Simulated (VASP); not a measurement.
# CaO (Fm-3m) in VASP: single point with PBEsol

Aim: the single point of CaO with PBEsol.

All numbers are computed with VASP 6.6.1; they aren't measurements. Logs are shortened: lines on timing, memory, paths and dates and some standing lists are left out, and cuts for length are marked.

**1. The cell of the first run**

The structure is cubic, space group Fm-3m (No. 225). The conventional cell has a = 4.768 Å, b = 4.768 Å, c = 4.768 Å, α = 90.00°, β = 90.00°, γ = 90.00°. O (site symmetry m-3m) has 6 Ca at 2.38 Å within 3.1 Å. Within 3.1 Å of Ca (site symmetry m-3m) lie 6 O at 2.38 Å.

**2. Single point, PBEsol**

Contents of INCAR:

```
SYSTEM = CaO
PREC = Accurate
ENCUT = 520
EDIFF = 1E-6
ISMEAR = -1
SIGMA = 0.05
LREAL = Auto
LASPH = .TRUE.
NELM = 80
ALGO = Normal
ISIF = 2
LWAVE = .FALSE.
LCHARG = .FALSE.
GGA = PS
ISYM = 0
NBANDS = 294
```

Contents of KPOINTS:

```
Automatic mesh
0
Gamma
  1 1 1
  0.25 0.25 0.25
```

Contents of POSCAR:

```
CaO
1.0
    9.5352000000      0.0000000000      0.0000000000
    0.0000000000      9.5352000000      0.0000000000
    0.0000000000      0.0000000000      9.5352000000
O Ca
32 32
Direct
    0.2500000000      0.0000000000      0.0000000000
    0.2500000000      0.0000000000      0.5000000000
    0.2500000000      0.5000000000      0.0000000000
    0.2500000000      0.5000000000      0.5000000000
    0.7500000000      0.0000000000      0.0000000000
    0.7500000000      0.0000000000      0.5000000000
    0.7500000000      0.5000000000      0.0000000000
    0.7500000000      0.5000000000      0.5000000000
    0.0000000000      0.2500000000      0.0000000000
    0.0000000000      0.2500000000      0.5000000000
    0.0000000000      0.7500000000      0.0000000000
    0.0000000000      0.7500000000      0.5000000000
    0.5000000000      0.2500000000      0.0000000000
    0.5000000000      0.2500000000      0.5000000000
    0.5000000000      0.7500000000      0.0000000000
    0.5000000000      0.7500000000      0.5000000000
    0.0000000000      0.0000000000      0.2500000000
    0.0000000000      0.0000000000      0.7500000000
    0.0000000000      0.5000000000      0.2500000000
    0.0000000000      0.5000000000      0.7500000000
    0.5000000000      0.0000000000      0.2500000000
    0.5000000000      0.0000000000      0.7500000000
    0.5000000000      0.5000000000      0.2500000000
    0.5000000000      0.5000000000      0.7500000000
    0.2500000000      0.2500000000      0.2500000000
    0.2500000000      0.2500000000      0.7500000000
    0.2500000000      0.7500000000      0.2500000000
    0.2500000000      0.7500000000      0.7500000000
    0.7500000000      0.2500000000      0.2500000000
    0.7500000000      0.2500000000      0.7500000000
    0.7500000000      0.7500000000      0.2500000000
    0.7500000000      0.7500000000      0.7500000000
    0.0000000000      0.0000000000      0.0000000000
    0.0000000000      0.0000000000      0.5000000000
    0.0000000000      0.5000000000      0.0000000000
    0.0000000000      0.5000000000      0.5000000000
    0.5000000000      0.0000000000      0.0000000000
    0.5000000000      0.0000000000      0.5000000000
    0.5000000000      0.5000000000      0.0000000000
    0.5000000000      0.5000000000      0.5000000000
    0.2500000000      0.2500000000      0.0000000000
    0.2500000000      0.2500000000      0.5000000000
    0.2500000000      0.7500000000      0.0000000000
    0.2500000000      0.7500000000      0.5000000000
    0.7500000000      0.2500000000      0.0000000000
    0.7500000000      0.2500000000      0.5000000000
    0.7500000000      0.7500000000      0.0000000000
    0.7500000000      0.7500000000      0.5000000000
    0.2500000000      0.0000000000      0.2500000000
    0.2500000000      0.0000000000      0.7500000000
    0.2500000000      0.5000000000      0.2500000000
    0.2500000000      0.5000000000      0.7500000000
    0.7500000000      0.0000000000      0.2500000000
    0.7500000000      0.0000000000      0.7500000000
    0.7500000000      0.5000000000      0.2500000000
    0.7500000000      0.5000000000      0.7500000000
    0.0000000000      0.2500000000      0.2500000000
    0.0000000000      0.2500000000      0.7500000000
    0.0000000000      0.7500000000      0.2500000000
    0.0000000000      0.7500000000      0.7500000000
    0.5000000000      0.2500000000      0.2500000000
    0.5000000000      0.2500000000      0.7500000000
    0.5000000000      0.7500000000      0.2500000000
    0.5000000000      0.7500000000      0.7500000000
```

Potentials or basis: VASP PAW PBE potentials, release 64 (O, Ca_sv).

On the command line:

```
$ cat potpaw_PBE.64/O/POTCAR potpaw_PBE.64/Ca_sv/POTCAR > POTCAR
$ mpirun -np 1 vasp_std > vasp.out
```

OUTCAR:

```text
SYSTEM = CaO
   PREC = Accurate
   ENCUT = 520
   EDIFF = 1E-6
   ISMEAR = -1
   LREAL = Auto
   LASPH = .TRUE.
   NELM = 80
   ISIF = 2
   GGA = PS
   ISYM = 0

 ion  position               nearest neighbor table
   1  0.250  0.000  0.000-  33 2.38  37 2.38  41 2.38  43 2.38  49 2.38  50 2.38
   2  0.250  0.000  0.500-  34 2.38  38 2.38  42 2.38  44 2.38  49 2.38  50 2.38
   3  0.250  0.500  0.000-  35 2.38  39 2.38  41 2.38  43 2.38  51 2.38  52 2.38
   4  0.250  0.500  0.500-  36 2.38  40 2.38  42 2.38  44 2.38  51 2.38  52 2.38
   5  0.750  0.000  0.000-  33 2.38  37 2.38  45 2.38  47 2.38  53 2.38  54 2.38
   6  0.750  0.000  0.500-  34 2.38  38 2.38  46 2.38  48 2.38  53 2.38  54 2.38
[... 56 lines left out ...]
  63  0.500  0.750  0.250-  15 2.38  16 2.38  21 2.38  23 2.38  27 2.38  31 2.38
  64  0.500  0.750  0.750-  15 2.38  16 2.38  22 2.38  24 2.38  28 2.38  32 2.38

IMPORTANT INFORMATION: All symmetrisations will be switched off!
NOSYMM: (Re-)initialisation of all symmetry stuff for point group C_1.

----------------------------------------------------------------------------------------

                                     Primitive cell

  volume of cell :     866.9408

  direct lattice vectors                    reciprocal lattice vectors
     9.535200000  0.000000000  0.000000000     0.104874570  0.000000000  0.000000000
     0.000000000  9.535200000  0.000000000     0.000000000  0.104874570  0.000000000
     0.000000000  0.000000000  9.535200000     0.000000000  0.000000000  0.104874570

  length of vectors
     9.535200000  9.535200000  9.535200000     0.104874570  0.104874570  0.104874570

  position of ions in fractional coordinates (direct lattice)
     0.250000000  0.000000000  0.000000000
     0.250000000  0.000000000  0.500000000
     0.250000000  0.500000000  0.000000000
     0.250000000  0.500000000  0.500000000
     0.750000000  0.000000000  0.000000000
     0.750000000  0.000000000  0.500000000
[... 56 lines left out ...]
     0.500000000  0.750000000  0.250000000
     0.500000000  0.750000000  0.750000000

  ion indices of the primitive-cell ions
   primitive index   ion index
                 1           1
                 2           2
                 3           3
                 4           4
                 5           5
                 6           6
[... 56 lines left out ...]
                63          63
                64          64

----------------------------------------------------------------------------------------

 KPOINTS: Automatic mesh

Automatic generation of k-mesh.
 Grid dimensions read from file:
 generate k-points for:    1    1    1

 Generating k-lattice:

  Cartesian coordinates                     Fractional coordinates (reciprocal lattice)
     0.104874570  0.000000000  0.000000000     1.000000000  0.000000000  0.000000000
     0.000000000  0.104874570  0.000000000     0.000000000  1.000000000  0.000000000
     0.000000000  0.000000000  0.104874570     0.000000000  0.000000000  1.000000000

  Length of vectors
     0.104874570  0.104874570  0.104874570

  Shift w.r.t. Gamma in fractional coordinates (k-lattice)
     0.250000000  0.250000000  0.250000000

 Subroutine IBZKPT returns following result:
 ===========================================

 Found      4 irreducible k-points:

 Following reciprocal coordinates:
            Coordinates               Weight
  0.250000  0.250000  0.250000      2.000000
 -0.250000  0.250000  0.250000      2.000000
 -0.250000 -0.250000  0.250000      2.000000
  0.250000 -0.250000  0.250000      2.000000
   k-points           NKPTS =      4   k-points in BZ     NKDIM =      4   number of bands    NBANDS=    294
   number of dos      NEDOS =    301   number of ions     NIONS =     64
   total plane-waves  NPLWV = 373248
   dimension x,y,z NGX =    72 NGY =   72 NGZ =   72
   dimension x,y,z NGXF=   144 NGYF=  144 NGZF=  144
   ions per type =              32  32
   NGX,Y,Z   is equivalent  to a cutoff of  12.55, 12.55, 12.55 a.u.
   NGXF,Y,Z  is equivalent  to a cutoff of  25.11, 25.11, 25.11 a.u.
 SYSTEM =  CaO
   PREC   = accura    normal or accurate (medium, high low for compatibility)
   ISTART =      0    job   : 0-new  1-cont  2-samecut
   ICHARG =      2    charge: 1-file 2-atom 10-const
   ISPIN  =      1    spin polarized calculation?
   LNONCOLLINEAR =      F non collinear calculations
   LSORBIT =      F    spin-orbit coupling
   LASPH  =      T    aspherical Exc in radial PAW
   ENCUT  =  520.0 eV  38.22 Ry    6.18 a.u.  17.73 17.73 17.73*2*pi/ulx,y,z
   NELM   =     80;   NELMIN=  2; NELMDL= -5     # of ELM steps
   EDIFF  = 0.1E-05   stopping-criterion for ELM
   LREAL  =      T    real-space projection
   EDIFFG = 0.1E-04   stopping-criterion for IOM
   NSW    =      0    number of steps for IOM
   IBRION =     -1    ionic relax: 0-MD 1-quasi-New 2-CG
   NFREE  =      0    steps in history (QN), initial steepest desc. (CG)
   ISIF   =      2    stress and relaxation
   ISYM   =      0    0-nonsym 1-usesym 2-fastsym
   POTIM  = 0.5000    time-step for ionic-motion
   TEBEG  =    0.0;   TEEND  =   0.0 temperature during run
   PSTRESS=    0.0 pullay stress
   NELECT =     512.0000    total number of electrons
   NUPDOWN=      -1.0000    fix difference up-down
   EMIN   =  10.00;   EMAX   =-10.00  energy-range for DOS
   EFERMI =   0.00;   METHOD = LEGACY
   ISMEAR =    -1;   SIGMA  =   0.05  broadening in eV -4-tet -1-fermi 0-gaus
   EFERMI_NEDOS =   21; number of points for ismear=-14 and -15
   IALGO  =     38    algorithm
   IMIX   =      4    mixing-type and parameters
     AMIX     =   0.40;   BMIX     =  1.00
     AMIX_MAG =   1.60;   BMIX_MAG =  1.00
  volume/ion in A,a.u.               =      13.55        91.41
  Fermi-wavevector in a.u.,A,eV,Ry     =   1.373520  2.595577 25.668172  1.886557
  Thomas-Fermi vector in A             =   2.499030
   LORBIT       =      0    0 simple, 1 ext, 2 COOP (PROOUT), +10 PAW based schemes
   GGA     = PS    functional components
   LHFCALC =     F    Hartree Fock is set to
   AEXX    =    0.0000 exact exchange contribution
   IVDW    =     0    specifies the selected vdW correction
   LEPSILON=     F    determine dielectric tensor
   LRPA    =     F    only Hartree local field effects (RPA)
 non-spin polarized calculation
  energy-cutoff  :      520.00
  volume of cell :      866.94
 maximum number of plane-waves:     23336
 NGX is ok and might be reduce to    70

 number of electron     511.9999654 magnetization

 Free energy of the ion-electron system (eV)
  ---------------------------------------------------
  ext. energy  EPLUGINS =         0.00000000
  ---------------------------------------------------
  free energy    TOTEN  =      -429.18165308 eV

  energy without entropy =     -429.18165308  energy(sigma->0) =     -429.18165308

 E-fermi :   3.3802     XC(G=0): -10.8574

 val. band max:        2.1096509873   @ k =   0.2500  -0.2500   0.2500
 cond. band min:       6.3845999162   @ k =   0.2500  -0.2500   0.2500
 fundamental gap:      4.2749489290
 Fermi energy:         3.3802046405

 k-point     1 :       0.2500    0.2500    0.2500
  band No.  band energies     occupation
      1     -34.9372      2.00000
      2     -34.8980      2.00000
      3     -34.8980      2.00000
      4     -34.8980      2.00000
      5     -34.8698      2.00000
      6     -34.8698      2.00000
[... 260 lines left out ...]
    267       7.8274      0.00000
    268       7.8274      0.00000

 k-point     2 :      -0.2500    0.2500    0.2500
  band No.  band energies     occupation
      1     -34.9372      2.00000
      2     -34.8980      2.00000
      3     -34.8980      2.00000
      4     -34.8980      2.00000
      5     -34.8698      2.00000
      6     -34.8698      2.00000
[... 260 lines left out ...]
    267       7.8274      0.00000
    268       7.8275      0.00000

 k-point     3 :      -0.2500   -0.2500    0.2500
  band No.  band energies     occupation
      1     -34.9372      2.00000
      2     -34.8980      2.00000
      3     -34.8980      2.00000
      4     -34.8980      2.00000
      5     -34.8698      2.00000
      6     -34.8698      2.00000
[... 260 lines left out ...]
    267       7.8274      0.00000
    268       7.8274      0.00000

 k-point     4 :       0.2500   -0.2500    0.2500
  band No.  band energies     occupation
      1     -34.9372      2.00000
      2     -34.8980      2.00000
      3     -34.8980      2.00000
      4     -34.8980      2.00000
      5     -34.8698      2.00000
      6     -34.8698      2.00000
[... 260 lines left out ...]
    267       7.8274      0.00000
    268       7.8275      0.00000
 [bands above 268 left out]

------------------------ aborting loop because EDIFF is reached ----------------------------------------

  FORCE on cell =-STRESS in cart. coord.  units (eV):
  Direction    XX          YY          ZZ          XY          YZ          ZX
  --------------------------------------------------------------------------------------
  -------------------------------------------------------------------------------------
  Total        3.4431203      3.4430124      3.4429790     -0.0000066      0.0000224     -0.0000527
  in kB        6.3631675      6.3629681      6.3629064     -0.0000122      0.0000414     -0.0000974
  external PRESSURE =       6.3630140 kB  Pullay stress =       0.0000000 kB

 VOLUME and BASIS-vectors are now :
 -----------------------------------------------------------------------------
  energy-cutoff  :      520.00
  volume of cell :      866.94
      direct lattice vectors                 reciprocal lattice vectors
     9.535200000  0.000000000  0.000000000     0.104874570  0.000000000  0.000000000
     0.000000000  9.535200000  0.000000000     0.000000000  0.104874570  0.000000000
     0.000000000  0.000000000  9.535200000     0.000000000  0.000000000  0.104874570

 POSITION                                       TOTAL-FORCE (eV/Angst)
 -----------------------------------------------------------------------------------
      2.38380      0.00000      0.00000         0.000003      0.000009     -0.000001
      2.38380      0.00000      4.76760        -0.000008      0.000003     -0.000003
      2.38380      4.76760      0.00000         0.000004      0.000002     -0.000001
      2.38380      4.76760      4.76760         0.000008      0.000005      0.000009
      7.15140      0.00000      0.00000        -0.000010     -0.000005      0.000001
      7.15140      0.00000      4.76760        -0.000001     -0.000015     -0.000000
[... 56 lines left out ...]
      4.76760      7.15140      2.38380        -0.000019     -0.000002      0.000006
      4.76760      7.15140      7.15140         0.000000     -0.000007     -0.000005
 -----------------------------------------------------------------------------------
    total drift:                               -0.000041      0.000000     -0.000028

  FREE ENERGIE OF THE ION-ELECTRON SYSTEM (eV)
  ---------------------------------------------------
  free  energy   TOTEN  =      -429.1816530830 eV

  energy  without entropy=     -429.1816530830  energy(sigma->0) =     -429.18165308
```

Wall time 77 min (1 thread of Oxide Virtual Turin-like, shared host); peak memory 1.1 GiB.

Results:

```
Free energy            : -429.1817 eV
Pressure               : 0.6 GPa
Band gap on the k mesh : 4.27 eV
```

Caveat: the PAW data sets were made with another functional, which shifts forces and pressure a little; a shifted mesh leaves out Γ, where band edges can lie. A k mesh can miss the band edges.
